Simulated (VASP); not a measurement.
Set up this calculation in VASP 6.6.1, as the native input.

```yaml
Task: relaxation of cell and atoms
Functional: r2SCAN
Potentials_or_basis: VASP PAW PBE potentials, release 64 (Ca_sv)
Cutoff: 600 eV
k_mesh: 9 × 9 × 9
Occupations: fermi-dirac, width 0.05 eV
Spin: no spin polarisation
Target_pressure: 5 GPa
Dipole_correction: no
Further_INCAR_settings: ALGO = Normal; EDIFF = 1e-06; IBRION = 2; EDIFFG = -0.01; NSW = 60; ISIF = 3
```

Ca:

```
Ca
1.0
    -2.20520    2.20520    2.19611
     2.20520   -2.20520    2.19611
     2.20520    2.20520   -2.19611
Ca
1
Direct
  0.50000 0.50000 0.00000
```

This isn't the form of Ca at room conditions, which is fcc.

The input as run:

POSCAR

```
Ca
1.0
   -2.2052049036      2.2052049036      2.1961148100
    2.2052049036     -2.2052049036      2.1961148100
    2.2052049036      2.2052049036     -2.1961148100
Ca
1
Direct
    0.5000000000      0.5000000000      0.0000000000
```

INCAR.step1

```
SYSTEM = Ca
  PREC = Accurate
  ENCUT = 600
  ISMEAR = -1
  SIGMA = 0.05
  LREAL = .False.
  LASPH = .True.
  NELM = 100
  GGA = PE
  ALGO = Normal
  EDIFF = 1E-4
  LWAVE = .True.
  LCHARG = .False.
```

INCAR.step2

```
SYSTEM = Ca
  PREC = Accurate
  ENCUT = 600
  EDIFF = 1E-6
  ISMEAR = -1
  SIGMA = 0.05
  LREAL = .False.
  LASPH = .True.
  NELM = 100
  ALGO = Normal
  ISIF = 3
  LWAVE = .False.
  LCHARG = .False.
  METAGGA = R2SCAN
  LMIXTAU = .True.
  IBRION = 2
  NSW = 60
  EDIFFG = -0.01
  PSTRESS = 50.0
  ISTART = 1
```

KPOINTS

```
Automatic mesh
0
Gamma
  9 9 9
  0 0 0
```

Potentials or basis: VASP PAW PBE potentials, release 64 (Ca_sv).

Command:

```bash
$ cat potpaw_PBE.64/Ca_sv/POTCAR > POTCAR
$ cp INCAR.step1 INCAR
$ mpirun -np 1 vasp_std > vasp.out
$ cp INCAR.step2 INCAR
$ mpirun -np 1 vasp_std > vasp.out
```

Results of the run:

```
Relaxed volume                                             : 34.80 Å³/atom
Relaxed cell                                               : a = 3.562 Å, b = 3.562 Å, c = 3.562 Å, α = 109.37°, β = 109.37°, γ = 109.68°
Space group after relaxing (to 0.1 Å)                      : Im-3m (No. 229)
Energy change on relaxing (the run minimises the enthalpy) : +122.4 meV/atom
Ionic steps                                                : 3
Pressure after relaxing                                    : 5.0 GPa
Band gap on the k mesh                                     : zero (bands 5 and 6 overlap by 0.32 eV)
```

Caveat: the cell is relaxed towards a set pressure, so the run minimises the enthalpy, not the energy; the volume moved by over 15 % at a fixed basis, so the end points are rough; the PAW data sets were made with another functional, which shifts forces and pressure a little.

Run time: 2.4 min on 1 thread of Intel(R) Xeon(R) 6975P-C (Granite Rapids), with other jobs on the host, peak memory 0.2 GiB.
